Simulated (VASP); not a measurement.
# InSb in VASP: single point with PBE+D3(BJ)

Aim: the single point of InSb with PBE+D3(BJ).

Everything below comes from runs of VASP 6.6.1. Logs are shortened: lines on timing, memory, paths and dates and some standing lists are left out, and cuts for length are marked.

### 1 The cell of the first run

The cell holds a slab with vacuum, 4 atoms: a = 4.645 Å, b = 4.645 Å, c = 19.049 Å, α = 90.00°, β = 90.00°, γ = 120.00°.

### 2 Single point, PBE+D3(BJ)

INCAR

```
SYSTEM = InSb
PREC     = Accurate       ! precision mode
ENCUT    = 400            ! plane-wave cutoff, eV
EDIFF    = 1E-6           ! SCF threshold, eV
ISMEAR   = 0              ! smearing method
SIGMA    = 0.05           ! smearing width, eV
LREAL    = .False.        ! projectors in reciprocal space
LASPH    = .True.         ! aspherical terms in the spheres
NELM     = 120            ! most SCF steps
ALGO     = Normal         ! electronic algorithm
ISIF     = 2              ! what is computed and relaxed
LWAVE    = .False.        ! write WAVECAR
LCHARG   = .False.        ! write CHGCAR
LDIPOL   = .True.       
IDIPOL   = 3            
DIPOL    = 0.5 0.5 0.377
GGA      = PE             ! functional
IVDW     = 12             ! dispersion correction
NBANDS   = 26             ! bands
GGA_COMPAT= .False.      
NELMDL   = -8
```

KPOINTS

```
Automatic mesh
0
Gamma
  6 6 1
  0 0 0
```

POSCAR

```
InSb
1.0
    4.6453220850      0.0000000000      0.0000000000
   -2.3226610425      4.0229669344      0.0000000000
    0.0000000000      0.0000000000     19.0491155792
In Sb
2 2
Direct
    0.3333333333      0.6666666667      0.2768925291
    0.6666666667      0.3333333333      0.5170379453
    0.6666666667      0.3333333333      0.2362314398
    0.3333333333      0.6666666667      0.4763768560
```

Potentials or basis: VASP PAW PBE potentials, release 64 (In_d, Sb).

Run with:

```bash
> cat potpaw_PBE.64/In_d/POTCAR potpaw_PBE.64/Sb/POTCAR > POTCAR
> mpirun -np 1 vasp_std > vasp.out
```

OUTCAR:

```text
SYSTEM = InSb
   PREC = Accurate
   ENCUT = 400
   EDIFF = 1E-6
   ISMEAR = 0
   LREAL = .False.
   LASPH = .True.
   NELM = 120
   ISIF = 2
   GGA = PE
   IVDW = 12
   NELMDL = -8
 IVDW          = 12

 ion  position               nearest neighbor table
   1  0.333  0.667  0.277-   3 2.79   3 2.79   3 2.79   4 3.80
   2  0.667  0.333  0.517-   4 2.79   4 2.79   4 2.79
   3  0.667  0.333  0.236-   1 2.79   1 2.79   1 2.79
   4  0.333  0.667  0.476-   2 2.79   2 2.79   2 2.79   1 3.80

  LATTYP: Found a hexagonal cell.
 ALAT       =     4.6453220850
 C/A-ratio  =     4.1007093223

  Lattice vectors:

 A1 = (   4.6453220850,   0.0000000000,   0.0000000000)
 A2 = (  -2.3226610425,   4.0229669344,   0.0000000000)
 A3 = (   0.0000000000,   0.0000000000,  19.0491155792)

Analysis of symmetry for initial positions (statically):
=====================================================================
 Subroutine PRICEL returns:
 Original cell was already a primitive cell.

 Routine SETGRP: Setting up the symmetry group for a
 hexagonal supercell.

 Subroutine GETGRP returns: Found  6 space group operations
 (whereof  6 operations were pure point group operations)
 out of a pool of 24 trial point group operations.

The static configuration has the point symmetry C_3v.

Analysis of symmetry for dynamics (positions and initial velocities):
=====================================================================
 Subroutine PRICEL returns:
 Original cell was already a primitive cell.

 Routine SETGRP: Setting up the symmetry group for a
 hexagonal supercell.

 Subroutine GETGRP returns: Found  6 space group operations
 (whereof  6 operations were pure point group operations)
 out of a pool of 24 trial point group operations.

The dynamic configuration has the point symmetry C_3v.

 Subroutine INISYM returns: Found  6 space group operations
 (whereof  6 operations are pure point group operations),
 and found     1 'primitive' translations

----------------------------------------------------------------------------------------

                                     Primitive cell

  volume of cell :     355.9894

  direct lattice vectors                    reciprocal lattice vectors
     4.645322085  0.000000000  0.000000000     0.215270326  0.124286381  0.000000000
    -2.322661043  4.022966934  0.000000000     0.000000000  0.248572761  0.000000000
     0.000000000  0.000000000 19.049115579     0.000000000  0.000000000  0.052495876

  length of vectors
     4.645322085  4.645322085 19.049115579     0.248572761  0.248572761  0.052495876

  position of ions in fractional coordinates (direct lattice)
     0.333333333  0.666666667  0.276892529
     0.666666667  0.333333333  0.517037945
     0.666666667  0.333333333  0.236231440
     0.333333333  0.666666667  0.476376856

  ion indices of the primitive-cell ions
   primitive index   ion index
                 1           1
                 2           2
                 3           3
                 4           4

----------------------------------------------------------------------------------------

 KPOINTS: Automatic mesh

Automatic generation of k-mesh.
 Grid dimensions read from file:
 generate k-points for:    6    6    1

 Generating k-lattice:

  Cartesian coordinates                     Fractional coordinates (reciprocal lattice)
     0.035878388  0.020714397  0.000000000     0.166666667  0.000000000  0.000000000
     0.000000000  0.041428794  0.000000000     0.000000000  0.166666667  0.000000000
     0.000000000  0.000000000  0.052495876     0.000000000  0.000000000  1.000000000

  Length of vectors
     0.041428794  0.041428794  0.052495876

  Shift w.r.t. Gamma in fractional coordinates (k-lattice)
     0.000000000  0.000000000  0.000000000

 Subroutine IBZKPT returns following result:
 ===========================================

 Found      7 irreducible k-points:

 Following reciprocal coordinates:
            Coordinates               Weight
  0.000000  0.000000  0.000000      1.000000
  0.166667  0.000000  0.000000      6.000000
  0.333333 -0.000000  0.000000      6.000000
  0.500000  0.000000  0.000000      3.000000
  0.166667  0.166667  0.000000      6.000000
  0.333333  0.166667  0.000000     12.000000
  0.333333  0.333333  0.000000      2.000000
   k-points           NKPTS =      7   k-points in BZ     NKDIM =      7   number of bands    NBANDS=     26
   number of dos      NEDOS =    301   number of ions     NIONS =      4
   total plane-waves  NPLWV = 113400
   dimension x,y,z NGX =    30 NGY =   30 NGZ =  126
   dimension x,y,z NGXF=    60 NGYF=   60 NGZF=  252
   ions per type =               2   2
   NGX,Y,Z   is equivalent  to a cutoff of  10.74, 10.74, 11.00 a.u.
   NGXF,Y,Z  is equivalent  to a cutoff of  21.47, 21.47, 21.99 a.u.
 SYSTEM =  InSb
   PREC   = accura    normal or accurate (medium, high low for compatibility)
   ISTART =      0    job   : 0-new  1-cont  2-samecut
   ICHARG =      2    charge: 1-file 2-atom 10-const
   ISPIN  =      1    spin polarized calculation?
   LNONCOLLINEAR =      F non collinear calculations
   LSORBIT =      F    spin-orbit coupling
   LASPH  =      T    aspherical Exc in radial PAW
   ENCUT  =  400.0 eV  29.40 Ry    5.42 a.u.   7.58  7.58 31.06*2*pi/ulx,y,z
   NELM   =    120;   NELMIN=  2; NELMDL= -8     # of ELM steps
   EDIFF  = 0.1E-05   stopping-criterion for ELM
   LREAL  =      F    real-space projection
[... 7 lines left out ...]
   TEBEG  =    0.0;   TEEND  =   0.0 temperature during run
   PSTRESS=    0.0 pullay stress
   NELECT =      36.0000    total number of electrons
   NUPDOWN=      -1.0000    fix difference up-down
   EMIN   =  10.00;   EMAX   =-10.00  energy-range for DOS
   EFERMI =   0.00;   METHOD = LEGACY
   ISMEAR =     0;   SIGMA  =   0.05  broadening in eV -4-tet -1-fermi 0-gaus
   EFERMI_NEDOS =   21; number of points for ismear=-14 and -15
   IALGO  =     38    algorithm
   IMIX   =      4    mixing-type and parameters
     AMIX     =   0.40;   BMIX     =  1.00
     AMIX_MAG =   1.60;   BMIX_MAG =  1.00
  volume/ion in A,a.u.               =      89.00       600.58
  Fermi-wavevector in a.u.,A,eV,Ry     =   0.762717  1.441326  7.915011  0.581737
  Thomas-Fermi vector in A             =   1.862240
   LORBIT       =      0    0 simple, 1 ext, 2 COOP (PROOUT), +10 PAW based schemes
   GGA     = PE    functional components
   LHFCALC =     F    Hartree Fock is set to
   AEXX    =    0.0000 exact exchange contribution
   IVDW    =    12    specifies the selected vdW correction
   LEPSILON=     F    determine dielectric tensor
   LRPA    =     F    only Hartree local field effects (RPA)
 non-spin polarized calculation
 Gauss-broadening in eV      SIGMA  =   0.05
  energy-cutoff  :      400.00
  volume of cell :      355.99
 maximum number of plane-waves:      6493
   NGX = 15   NGY = 15   NGZ = 63

 number of electron      36.0000013 magnetization

 dipolmoment           0.000000      0.000000     -0.166902 electrons x Angstroem

 Free energy of the ion-electron system (eV)
  ---------------------------------------------------
  ext. energy  EPLUGINS =         0.00000000
  ---------------------------------------------------
  free energy    TOTEN  =       -12.47477623 eV

  energy without entropy =      -12.47269507  energy(sigma->0) =      -12.47373565

 E-fermi :  -0.7615     XC(G=0):  -4.1552

 val. band max:       -0.7652361340   @ k =   0.0000   0.0000   0.0000
 cond. band min:      -0.5203948423   @ k =   0.5000   0.0000   0.0000
 fundamental gap:      0.2448412916
 Fermi energy:        -0.7614518735

 k-point     1 :       0.0000    0.0000    0.0000
  band No.  band energies     occupation
      1     -15.8328      2.00000
      2     -15.7692      2.00000
      3     -15.7692      2.00000
      4     -15.6930      2.00000
      5     -15.6930      2.00000
      6     -15.0078      2.00000
[... 18 lines left out ...]
     25       3.3254      0.00000
     26       3.3254      0.00000

 k-point     2 :       0.1667    0.0000    0.0000
  band No.  band energies     occupation
      1     -15.8281      2.00000
      2     -15.7751      2.00000
      3     -15.7684      2.00000
      4     -15.6958      2.00000
      5     -15.6871      2.00000
      6     -15.0039      2.00000
[... 18 lines left out ...]
     25       3.3457      0.00000
     26       3.4394      0.00000

 k-point     3 :       0.3333   -0.0000    0.0000
  band No.  band energies     occupation
      1     -15.8208      2.00000
      2     -15.7849      2.00000
      3     -15.7675      2.00000
      4     -15.7012      2.00000
      5     -15.6745      2.00000
      6     -14.9996      2.00000
[... 18 lines left out ...]
     25       4.3362      0.00000
     26       4.5273      0.00000

 k-point     4 :       0.5000    0.0000    0.0000
  band No.  band energies     occupation
      1     -15.8192      2.00000
      2     -15.7878      2.00000
      3     -15.7673      2.00000
      4     -15.7038      2.00000
      5     -15.6678      2.00000
      6     -15.0002      2.00000
[... 18 lines left out ...]
     25       4.5612      0.00000
     26       5.0304      0.00000

 k-point     5 :       0.1667    0.1667    0.0000
  band No.  band energies     occupation
      1     -15.8214      2.00000
      2     -15.7829      2.00000
      3     -15.7682      2.00000
      4     -15.6992      2.00000
      5     -15.6786      2.00000
      6     -14.9991      2.00000
[... 18 lines left out ...]
     25       3.4924      0.00000
     26       4.0417      0.00000

 k-point     6 :       0.3333    0.1667    0.0000
  band No.  band energies     occupation
      1     -15.8157      2.00000
      2     -15.7890      2.00000
      3     -15.7688      2.00000
      4     -15.7022      2.00000
      5     -15.6705      2.00000
      6     -14.9966      2.00000
[... 18 lines left out ...]
     25       4.5359      0.00000
     26       4.7215      0.00000

 k-point     7 :       0.3333    0.3333    0.0000
  band No.  band energies     occupation
      1     -15.8103      2.00000
      2     -15.7923      2.00000
      3     -15.7703      2.00000
      4     -15.7017      2.00000
      5     -15.6702      2.00000
      6     -14.9930      2.00000
[... 18 lines left out ...]
     25       4.5244      0.00000
     26       4.6479      0.00000

------------------------ aborting loop because EDIFF is reached ----------------------------------------

 vacuum level on the upper side and lower side of the slab       (xc-potential included)        -0.787         0.723

 Edisp (eV)   -0.77573

 E8    (eV) :    -0.3831

  FORCE on cell =-STRESS in cart. coord.  units (eV):
  Direction    XX          YY          ZZ          XY          YZ          ZX
  --------------------------------------------------------------------------------------
  -------------------------------------------------------------------------------------
  Total       0.11394     0.11394    -1.01598     0.00000     0.00000     0.00000
  in kB       0.51281     0.51281    -4.57257     0.00000     0.00000     0.00000
  external pressure =       -1.18 kB  Pullay stress =        0.00 kB

 VOLUME and BASIS-vectors are now :
 -----------------------------------------------------------------------------
  energy-cutoff  :      400.00
  volume of cell :      355.99
      direct lattice vectors                 reciprocal lattice vectors
     4.645322085  0.000000000  0.000000000     0.215270326  0.124286381  0.000000000
    -2.322661043  4.022966934  0.000000000     0.000000000  0.248572761  0.000000000
     0.000000000  0.000000000 19.049115579     0.000000000  0.000000000  0.052495876

 POSITION                                       TOTAL-FORCE (eV/Angst)
 -----------------------------------------------------------------------------------
     -0.00000      2.68198      5.27456         0.000000     -0.000000      0.326986
      2.32266      1.34099      9.84912        -0.000000     -0.000000     -0.120974
      2.32266      1.34099      4.50000        -0.000000      0.000000     -0.078359
     -0.00000      2.68198      9.07456         0.000000     -0.000000     -0.127653
 -----------------------------------------------------------------------------------
    total drift:                                0.000000      0.000000     -0.001291

  FREE ENERGIE OF THE ION-ELECTRON SYSTEM (eV)
  ---------------------------------------------------
  free  energy   TOTEN  =       -13.2505027891 eV

  energy  without entropy=      -13.2484216268  energy(sigma->0) =      -13.24946221

 vacuum level on the upper side and lower side of the slab         2.766         4.380
```

Run time: 87 s. Hardware: 1 thread of Intel Xeon 8481C, shared host; peak memory 0.34 GiB.

Results:

```
Free energy                : -13.2505 eV
Largest force              : 0.327 eV/Å
Band gap on the k mesh     : 0.02 eV
Dispersion energy per atom : -0.194 eV
```

Forces on the atoms (eV/Å):
```
In   0.000  0.000  0.327
In   0.000  0.000 -0.121
Sb   0.000  0.000 -0.078
Sb   0.000  0.000 -0.128
```

Levels at points of the mesh, in eV from the valence-band top:
| k point | band 16 | band 17 | band 18 | band 19 | band 20 | band 21 |
| --- | --- | --- | --- | --- | --- | --- |
| (0.00, 0.00, 0.00) | -0.84 | 0.00 | 0.00 | 0.02 | 0.74 | 1.90 |
| (0.50, 0.00, 0.00) | -1.63 | -1.16 | -0.38 | 0.26 | 1.50 | 1.56 |

Caveat: the smearing spreads over this small gap; semilocal functionals underestimate gaps, and a narrow one can read as zero; spin-orbit coupling is left out, which moves the levels of the heavy elements.

The gap in the log of VASP goes by the Fermi energy; the results here count the filled bands.